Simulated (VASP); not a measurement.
## Pt: relaxation of cell and atoms with LDA

Crystal: Pt.

```xyz
1
Lattice="0.0000 1.9467 1.9467 1.9467 0.0000 1.9467 1.9467 1.9467 0.0000" Properties=species:S:1:pos:R:3 pbc="T T T"
Pt    0.0000    0.0000    0.0000
```

```json
{
  "Program": "VASP 6.6.1",
  "Task": "relaxation of cell and atoms",
  "Functional": "LDA",
  "Potentials or basis": "VASP PAW LDA potentials, release 64 (Pt)",
  "Cutoff": "500 eV",
  "k mesh": "16 × 16 × 16",
  "Occupations": "fermi-dirac, width 0.15 eV",
  "Spin": "no spin polarisation",
  "Dipole correction": "no",
  "Further INCAR settings": "ALGO = Normal; EDIFF = 1e-07; IBRION = 2; EDIFFG = -0.001; NSW = 80; ISIF = 3"
}
```

```yaml
Relaxed_volume: 14.83 Å³/atom
Relaxed_cell: a = 2.758 Å, b = 2.758 Å, c = 2.758 Å, α = 60.00°, β = 60.00°, γ = 60.00°
Space_group_after_relaxing_to_0.1_Å: Fm-3m (No. 225)
Energy_gained_by_relaxing: 0.4 meV/atom
Ionic_steps: 13
Pressure_after_relaxing: 0.0 GPa
Band_gap_on_the_k_mesh: zero (bands 5 and 6 overlap by 2.29 eV)
```

Step by step:
| step | energy change (eV) | largest force (eV/Å) | pressure (GPa) | volume (Å³) |
| --- | --- | --- | --- | --- |
| 1 | 0.0000 | 0.0000 | 1.63 | 14.75 |
| 2 | 0.0033 | 0.0000 | -4.74 | 15.08 |
| 3 | -0.0004 | 0.0000 | -0.01 | 14.83 |
| 4 | -0.0004 | 0.0000 | 0.02 | 14.83 |
| 5 | -0.0004 | 0.0000 | 0.02 | 14.83 |
| 6 | -0.0004 | 0.0000 | 0.02 | 14.83 |
| 7 | -0.0004 | 0.0000 | 0.02 | 14.83 |
| 8 | -0.0004 | 0.0000 | 0.02 | 14.83 |
| 9 | -0.0004 | 0.0000 | 0.02 | 14.83 |
| 10 | -0.0004 | 0.0000 | 0.02 | 14.83 |
| 11 | -0.0004 | 0.0000 | 0.02 | 14.83 |
| 12 | -0.0004 | 0.0000 | 0.01 | 14.83 |
| 13 | -0.0004 | 0.0000 | 0.01 | 14.83 |

Final structure:
```cif
data_structure
_symmetry_space_group_name_H-M 'P 1'
_symmetry_Int_Tables_number 1
_cell_length_a 2.7579
_cell_length_b 2.7579
_cell_length_c 2.7579
_cell_angle_alpha 60.000
_cell_angle_beta 60.000
_cell_angle_gamma 60.000
_cell_volume 14.83
loop_
_atom_site_label
_atom_site_type_symbol
_atom_site_fract_x
_atom_site_fract_y
_atom_site_fract_z
_atom_site_occupancy
Pt1 Pt 0.00000 0.00000 0.00000 1
```

Levels at points of the mesh, in eV from the Fermi level:
| k point | band 2 | band 3 | band 4 | band 5 | band 6 | band 7 | band 8 | band 9 |
| --- | --- | --- | --- | --- | --- | --- | --- | --- |
| (0.00, 0.00, 0.00) | -3.94 | -3.94 | -3.94 | -1.69 | -1.69 | 14.56 | 19.57 | 19.57 |
| (0.50, 0.00, 0.00) | -3.99 | -3.99 | -0.57 | 0.03 | 0.03 | 5.94 | 14.13 | 18.99 |
| (0.50, 0.50, 0.00) | -6.84 | 0.01 | 0.49 | 0.49 | 1.72 | 9.03 | 11.37 | 11.37 |

Run time: 55 s on 1 thread of Intel(R) Xeon(R) Processor (Emerald Rapids), on a shared host, peak memory 0.14 GiB.

Caveat: spin-orbit coupling is left out, which moves the levels of the heavy elements.
